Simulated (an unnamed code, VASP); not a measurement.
# VO2: VASP beside the unnamed code

```
O V
1.0
     4.58021    0.00000    0.00000
     0.00000    4.58021    0.00000
     0.00000    0.00000    2.95354
O V
4 2
Direct
  0.30530 0.30530 0.00000
  0.19470 0.80530 0.50000
  0.69470 0.69470 0.00000
  0.80530 0.19470 0.50000
  0.00000 0.00000 0.00000
  0.50000 0.50000 0.50000
```

Alike in both runs: task single point; functional PBEsol; k mesh 5 × 5 × 8; occupations fermi-dirac, width 0.1098 eV; collinear spin.

|  | VASP | unnamed code |
| --- | --- | --- |
| version | VASP 6.6.1 | unnamed code |
| potentials or method | VASP PAW PBE potentials, release 64 (O, V_sv) | PAW plane waves |
| plane-wave cutoff (eV) | 600 | 420 |
| valence electrons in the cell | 50 | 50 |

|  | VASP | unnamed code | unnamed code less VASP |
| --- | --- | --- | --- |
| pressure (GPa) | -14.7 | -15.0 | -0.35 |
| traceless stress, the component that is largest in VASP (GPa) | -6.76 | -7.02 | -0.258 |
| rms of the force components (eV/Å) | 0.078 | 0.068 | -0.0099 |
| net moment per atom (μB) | 0.33 | 0.33 | 0.000 |
| size of the moment on the site where the two differ most (μB) | 1.06 | 0.85 | -0.208 |

VASP's potentials were made for PBE, not for PBEsol. Site moments also hang on the region over which each program counts them. Atom by atom the forces differ by 0.010 eV/Å (rms over components). The unnamed code's warnings: stability check not made.
